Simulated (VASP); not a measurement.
# ZnO (wurtzite type) (P6_3mc) in VASP: notebook

Runs on ZnO (wurtzite type). Level: PBE. Tasks: single point, relaxation of cell and atoms.

Everything below comes from runs of VASP 6.6.1. Logs are shortened: lines on timing, memory, paths and dates and some standing lists are left out, and cuts for length are marked.

## 1. The cell of the first run

The structure is hexagonal, space group P6_3mc (No. 186). Conventional cell: a = 3.279 Å, b = 3.279 Å, c = 5.294 Å, α = 90.00°, β = 90.00°, γ = 120.00°. Within 2.6 Å of Zn (site symmetry 3m) lie 4 O at 2.00 to 2.01 Å. Within 2.6 Å of O (site symmetry 3m) lie 4 Zn at 2.00 to 2.01 Å.

## 2. Single point, PBE

Input file INCAR:

```
SYSTEM = ZnO
PREC = Accurate
ENCUT = 520
EDIFF = 1E-6
ISMEAR = -1
SIGMA = 0.02
LREAL = .False.
LASPH = .True.
NELM = 100
ALGO = Normal
ISIF = 2
LWAVE = .False.
LCHARG = .False.
GGA = PE
NBANDS = 26
```

Input file KPOINTS:

```
regular mesh
0
Gamma
  12 12 7
  0 0 0
```

Input file POSCAR:

```
ZnO
1.0
    3.2791046797      0.0000000000      0.0000000000
   -1.6395523398      2.8397879543      0.0000000000
    0.0000000000      0.0000000000      5.2939910384
Zn O
2 2
Direct
    0.3333333333      0.6666666667     -0.0015153958
    0.6666666667      0.3333333333      0.4984846042
    0.3333333333      0.6666666667      0.3775153958
    0.6666666667      0.3333333333      0.8775153958
```

Potentials or basis: VASP PAW PBE potentials, release 64 (Zn, O).

Run with:

```bash
> cat potpaw_PBE.64/Zn/POTCAR potpaw_PBE.64/O/POTCAR > POTCAR
> mpirun -np 1 vasp_std > vasp.out
```

OUTCAR:

```text
SYSTEM = ZnO
   PREC = Accurate
   ENCUT = 520
   EDIFF = 1E-6
   ISMEAR = -1
   LREAL = .False.
   LASPH = .True.
   NELM = 100
   ISIF = 2
   GGA = PE

 ion  position               nearest neighbor table
   1  0.333  0.667  0.998-   4 2.00   4 2.00   4 2.00   3 2.01
   2  0.667  0.333  0.498-   3 2.00   3 2.00   3 2.00   4 2.01
   3  0.333  0.667  0.378-   2 2.00   2 2.00   2 2.00   1 2.01
   4  0.667  0.333  0.878-   1 2.00   1 2.00   1 2.00   2 2.01

  LATTYP: Found a hexagonal cell.
 ALAT       =     3.2791046797
 C/A-ratio  =     1.6144623474

  Lattice vectors:

 A1 = (   3.2791046797,   0.0000000000,   0.0000000000)
 A2 = (  -1.6395523398,   2.8397879543,   0.0000000000)
 A3 = (   0.0000000000,   0.0000000000,   5.2939910384)

Analysis of symmetry for initial positions (statically):
=====================================================================
 Subroutine PRICEL returns:
 Original cell was already a primitive cell.

 Routine SETGRP: Setting up the symmetry group for a
 hexagonal supercell.

 Subroutine GETGRP returns: Found 12 space group operations
 (whereof  6 operations were pure point group operations)
 out of a pool of 24 trial point group operations.

The static configuration has the point symmetry C_3v.
 The point group associated with its full space group is C_6v.

Analysis of symmetry for dynamics (positions and initial velocities):
=====================================================================
 Subroutine PRICEL returns:
 Original cell was already a primitive cell.

 Routine SETGRP: Setting up the symmetry group for a
 hexagonal supercell.

 Subroutine GETGRP returns: Found 12 space group operations
 (whereof  6 operations were pure point group operations)
 out of a pool of 24 trial point group operations.

The dynamic configuration has the point symmetry C_3v.
 The point group associated with its full space group is C_6v.

 Subroutine INISYM returns: Found 12 space group operations
 (whereof  6 operations are pure point group operations),
 and found     1 'primitive' translations

----------------------------------------------------------------------------------------

                                     Primitive cell

  volume of cell :      49.2974

  direct lattice vectors                    reciprocal lattice vectors
     3.279104680  0.000000000  0.000000000     0.304961292  0.176069484  0.000000000
    -1.639552340  2.839787954  0.000000000     0.000000000  0.352138968  0.000000000
     0.000000000  0.000000000  5.293991038     0.000000000  0.000000000  0.188893406

  length of vectors
     3.279104680  3.279104680  5.293991038     0.352138968  0.352138968  0.188893406

  position of ions in fractional coordinates (direct lattice)
     0.333333333  0.666666667  0.998484604
     0.666666667  0.333333333  0.498484604
     0.333333333  0.666666667  0.377515396
     0.666666667  0.333333333  0.877515396

  ion indices of the primitive-cell ions
   primitive index   ion index
                 1           1
                 2           2
                 3           3
                 4           4

----------------------------------------------------------------------------------------

 KPOINTS: regular mesh

Automatic generation of k-mesh.
 Grid dimensions read from file:
 generate k-points for:   12   12    7

 Generating k-lattice:

  Cartesian coordinates                     Fractional coordinates (reciprocal lattice)
     0.025413441  0.014672457  0.000000000     0.083333333  0.000000000  0.000000000
     0.000000000  0.029344914  0.000000000     0.000000000  0.083333333  0.000000000
     0.000000000  0.000000000  0.026984772     0.000000000  0.000000000  0.142857143

  Length of vectors
     0.029344914  0.029344914  0.026984772

  Shift w.r.t. Gamma in fractional coordinates (k-lattice)
     0.000000000  0.000000000  0.000000000

 Subroutine IBZKPT returns following result:
 ===========================================

 Found     76 irreducible k-points:

 Following reciprocal coordinates:
            Coordinates               Weight
  0.000000  0.000000  0.000000      1.000000
  0.083333  0.000000  0.000000      6.000000
  0.166667 -0.000000  0.000000      6.000000
  0.250000 -0.000000  0.000000      6.000000
  0.333333  0.000000  0.000000      6.000000
  0.416667  0.000000  0.000000      6.000000
[... 16 lines left out ...]
  0.250000 -0.000000  0.142857     12.000000
  0.333333  0.000000  0.142857     12.000000
 [... further k-points ...]
   k-points           NKPTS =     76   k-points in BZ     NKDIM =     76   number of bands    NBANDS=     26
   number of dos      NEDOS =    301   number of ions     NIONS =      4
   total plane-waves  NPLWV =  23040
   dimension x,y,z NGX =    24 NGY =   24 NGZ =   40
   dimension x,y,z NGXF=    48 NGYF=   48 NGZF=   80
   ions per type =               2   2
   NGX,Y,Z   is equivalent  to a cutoff of  12.17, 12.17, 12.56 a.u.
   NGXF,Y,Z  is equivalent  to a cutoff of  24.34, 24.34, 25.12 a.u.
 SYSTEM =  ZnO
   PREC   = accura    normal or accurate (medium, high low for compatibility)
   ISTART =      0    job   : 0-new  1-cont  2-samecut
   ICHARG =      2    charge: 1-file 2-atom 10-const
   ISPIN  =      1    spin polarized calculation?
   LNONCOLLINEAR =      F non collinear calculations
   LSORBIT =      F    spin-orbit coupling
   LASPH  =      T    aspherical Exc in radial PAW
   ENCUT  =  520.0 eV  38.22 Ry    6.18 a.u.   6.10  6.10  9.84*2*pi/ulx,y,z
   NELM   =    100;   NELMIN=  2; NELMDL= -5     # of ELM steps
   EDIFF  = 0.1E-05   stopping-criterion for ELM
   LREAL  =      F    real-space projection
   EDIFFG = 0.1E-04   stopping-criterion for IOM
   NSW    =      0    number of steps for IOM
   IBRION =     -1    ionic relax: 0-MD 1-quasi-New 2-CG
   NFREE  =      0    steps in history (QN), initial steepest desc. (CG)
   ISIF   =      2    stress and relaxation
   ISYM   =      2    0-nonsym 1-usesym 2-fastsym
   POTIM  = 0.5000    time-step for ionic-motion
   TEBEG  =    0.0;   TEEND  =   0.0 temperature during run
   PSTRESS=    0.0 pullay stress
   NELECT =      36.0000    total number of electrons
   NUPDOWN=      -1.0000    fix difference up-down
   EMIN   =  10.00;   EMAX   =-10.00  energy-range for DOS
   EFERMI =   0.00;   METHOD = LEGACY
   ISMEAR =    -1;   SIGMA  =   0.02  broadening in eV -4-tet -1-fermi 0-gaus
   EFERMI_NEDOS =   21; number of points for ismear=-14 and -15
   IALGO  =     38    algorithm
   IMIX   =      4    mixing-type and parameters
     AMIX     =   0.40;   BMIX     =  1.00
     AMIX_MAG =   1.60;   BMIX_MAG =  1.00
  volume/ion in A,a.u.               =      12.32        83.17
  Fermi-wavevector in a.u.,A,eV,Ry     =   1.474238  2.785905 29.570589  2.173377
  Thomas-Fermi vector in A             =   2.589033
   LORBIT       =      0    0 simple, 1 ext, 2 COOP (PROOUT), +10 PAW based schemes
   GGA     = PE    functional components
   LHFCALC =     F    Hartree Fock is set to
   AEXX    =    0.0000 exact exchange contribution
   IVDW    =     0    specifies the selected vdW correction
   LEPSILON=     F    determine dielectric tensor
   LRPA    =     F    only Hartree local field effects (RPA)
 non-spin polarized calculation
  energy-cutoff  :      520.00
  volume of cell :       49.30
 maximum number of plane-waves:      1350
   NGX = 13   NGY = 13   NGZ = 19

 number of electron      36.0000037 magnetization

 Free energy of the ion-electron system (eV)
  ---------------------------------------------------
  ext. energy  EPLUGINS =         0.00000000
  ---------------------------------------------------
  free energy    TOTEN  =       -17.86100599 eV

  energy without entropy =      -17.86100599  energy(sigma->0) =      -17.86100599

 E-fermi :   1.2696     XC(G=0): -10.7261

 val. band max:        0.8961213407   @ k =   0.0000   0.0000   0.0000
 cond. band min:       1.6238274651   @ k =   0.0000   0.0000   0.0000
 fundamental gap:      0.7277061244
 Fermi energy:         1.2696207391

 k-point     1 :       0.0000    0.0000    0.0000
  band No.  band energies     occupation
      1     -16.9231      2.00000
      2     -16.2559      2.00000
      3      -4.6414      2.00000
      4      -4.6414      2.00000
      5      -4.6025      2.00000
      6      -4.4884      2.00000
[... 18 lines left out ...]
     25      14.8302      0.00000
     26      14.8302      0.00000

 k-point     2 :       0.0833    0.0000    0.0000
  band No.  band energies     occupation
      1     -16.8873      2.00000
      2     -16.2399      2.00000
      3      -4.6817      2.00000
      4      -4.6202      2.00000
      5      -4.5781      2.00000
      6      -4.4694      2.00000
[... 18 lines left out ...]
     25      14.7537      0.00000
     26      14.9149      0.00000

 k-point     3 :       0.1667   -0.0000    0.0000
  band No.  band energies     occupation
      1     -16.7863      2.00000
      2     -16.1971      2.00000
      3      -4.7732      2.00000
      4      -4.5645      2.00000
      5      -4.5414      2.00000
      6      -4.4587      2.00000
[... 18 lines left out ...]
     25      14.7260      0.00000
     26      14.9983      0.00000

 k-point     4 :       0.2500   -0.0000    0.0000
  band No.  band energies     occupation
      1     -16.6402      2.00000
      2     -16.1430      2.00000
      3      -4.8645      2.00000
      4      -4.5497      2.00000
      5      -4.4965      2.00000
      6      -4.3730      2.00000
[... 18 lines left out ...]
     25      14.0598      0.00000
     26      14.8624      0.00000
[... 496 lines left out ...]
      1     -16.7581      2.00000
      2     -16.2271      2.00000
      3      -4.7940      2.00000
      4      -4.5900      2.00000
      5      -4.5576      2.00000
      6      -4.4949      2.00000
[... 18 lines left out ...]
     25      14.0859      0.00000
     26      14.8501      0.00000

 k-point    23 :       0.2500   -0.0000    0.1429
  band No.  band energies     occupation
      1     -16.6158      2.00000
      2     -16.1676      2.00000
      3      -4.8851      2.00000
      4      -4.6106      2.00000
      5      -4.4864      2.00000
      6      -4.3914      2.00000
[... 18 lines left out ...]
     25      14.0612      0.00000
     26      14.7698      0.00000

 k-point    24 :       0.3333    0.0000    0.1429
  band No.  band energies     occupation
      1     -16.4604      2.00000
      2     -16.1165      2.00000
      3      -4.9252      2.00000
      4      -4.6377      2.00000
      5      -4.4269      2.00000
      6      -4.2588      2.00000
[... 18 lines left out ...]
     25      14.1232      0.00000
     26      14.7020      0.00000

 [... further k-points ...]

------------------------ aborting loop because EDIFF is reached ----------------------------------------

  FORCE on cell =-STRESS in cart. coord.  units (eV):
  Direction    XX          YY          ZZ          XY          YZ          ZX
  --------------------------------------------------------------------------------------
  -------------------------------------------------------------------------------------
  Total        0.2846432      0.2846432      0.2775923      0.0000000      0.0000000      0.0000000
  in kB        9.2509639      9.2509639      9.0218077      0.0000000      0.0000000      0.0000000
  external PRESSURE =       9.1745785 kB  Pullay stress =       0.0000000 kB

 VOLUME and BASIS-vectors are now :
 -----------------------------------------------------------------------------
  energy-cutoff  :      520.00
  volume of cell :       49.30
      direct lattice vectors                 reciprocal lattice vectors
     3.279104680  0.000000000  0.000000000     0.304961292  0.176069484  0.000000000
    -1.639552340  2.839787954  0.000000000     0.000000000  0.352138968  0.000000000
     0.000000000  0.000000000  5.293991038     0.000000000  0.000000000  0.188893406

 POSITION                                       TOTAL-FORCE (eV/Angst)
 -----------------------------------------------------------------------------------
     -0.00000      1.89319      5.28597        -0.000000      0.000000      0.001390
      1.63955      0.94660      2.63897         0.000000     -0.000000      0.001390
     -0.00000      1.89319      1.99856        -0.000000     -0.000000     -0.001390
      1.63955      0.94660      4.64556         0.000000     -0.000000     -0.001390
 -----------------------------------------------------------------------------------
    total drift:                               -0.000001     -0.000001      0.000426

  FREE ENERGIE OF THE ION-ELECTRON SYSTEM (eV)
  ---------------------------------------------------
  free  energy   TOTEN  =       -17.8610059905 eV

  energy  without entropy=      -17.8610059905  energy(sigma->0) =      -17.86100599
```

Run time: 86 s. Hardware: 1 thread of Intel Xeon 6975P-C (Granite Rapids), shared host; peak memory 0.21 GiB.

What came out:

```yaml
Free_energy: -17.8610 eV
Pressure: 0.9 GPa
Band_gap_on_the_k_mesh: 0.73 eV
```

Levels at points of the mesh, in eV from the valence-band top:
```
           k point  band 15  band 16  band 17  band 18  band 19  band 20  band 21  band 22
(0.00, 0.00, 0.00)    -0.75    -0.08     0.00     0.00     0.73     5.09     8.07    12.73
(0.50, 0.00, 0.00)    -2.72    -2.15    -1.23    -0.79     5.62     6.82     7.52     8.27
```

Caveat: semilocal functionals underestimate gaps, and a narrow one can read as zero.

## 3. Relaxation of cell and atoms, PBE

This run uses another cell than the first one, of 10.06 Å³/atom.

Input file INCAR:

```
SYSTEM = ZnO
PREC     = Accurate       ! precision mode
ENCUT    = 600            ! plane-wave cutoff, eV
EDIFF    = 1E-7           ! SCF threshold, eV
ISMEAR   = -1             ! smearing method
SIGMA    = 0.02           ! smearing width, eV
LREAL    = .False.        ! projectors in reciprocal space
LASPH    = .True.         ! aspherical terms in the spheres
NELM     = 80             ! most SCF steps
ALGO     = Normal         ! electronic algorithm
ISIF     = 3              ! what is computed and relaxed
LWAVE    = .False.        ! write WAVECAR
LCHARG   = .False.        ! write CHGCAR
GGA      = PE             ! functional
IBRION   = 2              ! ionic algorithm
NSW      = 60             ! ionic steps
EDIFFG   = -0.005         ! ionic threshold
```

KPOINTS is that of step 2.

Input file POSCAR:

```
ZnO
1.0
    3.0550650385      0.0000000000      0.0000000000
   -1.5275325192      2.6457639335      0.0000000000
    0.0000000000      0.0000000000      4.9797560127
Zn O
2 2
Direct
    0.3333333333      0.6666666667      0.0000000000
    0.6666666667      0.3333333333      0.5000000000
    0.3333333333      0.6666666667      0.3760000000
    0.6666666667      0.3333333333      0.8760000000
```

Potentials or basis: VASP PAW PBE potentials, release 64 (Zn, O).

Run with:

```bash
> cat potpaw_PBE.64/Zn/POTCAR potpaw_PBE.64/O/POTCAR > POTCAR
> mpirun -np 1 vasp_std > vasp.out
```

Wall time 7 min (1 thread of Intel Xeon 6975P-C (Granite Rapids), shared host); peak memory 0.21 GiB.

Results (log left out):

```
Free energy                           : -17.8526 eV
Relaxed volume                        : 12.41 Å³/atom
Relaxed cell                          : a = 3.287 Å, b = 3.287 Å, c = 5.307 Å, α = 90.00°, β = 90.00°, γ = 120.00°
Space group after relaxing (to 0.1 Å) : P6_3mc (No. 186)
Energy gained by relaxing             : 259.8 meV/atom
Ionic steps                           : 9
Pressure after relaxing               : 0.0 GPa
Band gap on the k mesh                : 0.72 eV
```

Forces in eV/Å, atoms in the order of the input:
```
Zn   0.000  0.000  0.002
Zn   0.000  0.000  0.002
O    0.000  0.000 -0.002
O    0.000  0.000 -0.002
```

The path:
| step | energy change (eV) | largest force (eV/Å) | pressure (GPa) | volume (Å³) |
| --- | --- | --- | --- | --- |
| 1 | 0.0000 | 0.0313 | 42.85 | 40.25 |
| 2 | -0.5991 | 0.0501 | -14.66 | 58.05 |
| 3 | -1.0382 | 0.0411 | -0.11 | 49.69 |
| 4 | -1.0381 | 0.0404 | 0.39 | 49.49 |
| 5 | -1.0384 | 0.0304 | 0.40 | 49.49 |
| 6 | -1.0391 | 0.0012 | 0.35 | 49.51 |
| 7 | -1.0392 | 0.0101 | 0.35 | 49.51 |
| 8 | -1.0391 | 0.0081 | -0.50 | 49.83 |
| 9 | -1.0394 | 0.0020 | -0.02 | 49.65 |

Final structure:
```
CELL_PARAMETERS angstrom
3.28665 0.00000 0.00000
-1.64332 2.84632 0.00000
0.00000 0.00000 5.30713
ATOMIC_POSITIONS crystal
Zn 0.33333 0.66667 0.99849
Zn 0.66667 0.33333 0.49849
O 0.33333 0.66667 0.37751
O 0.66667 0.33333 0.87751
```

Levels at points of the mesh, in eV from the valence-band top:
```tsv
k point	band 16	band 17	band 18	band 19	band 20	band 21
(0.00, 0.00, 0.00)	-0.08	0.00	0.00	0.72	5.07	8.04
(0.50, 0.00, 0.00)	-2.12	-1.22	-0.78	5.59	6.81	7.51
```

Caveat: the volume moved by over 15 % at a fixed basis, so the end points are rough; semilocal functionals underestimate gaps, and a narrow one can read as zero.
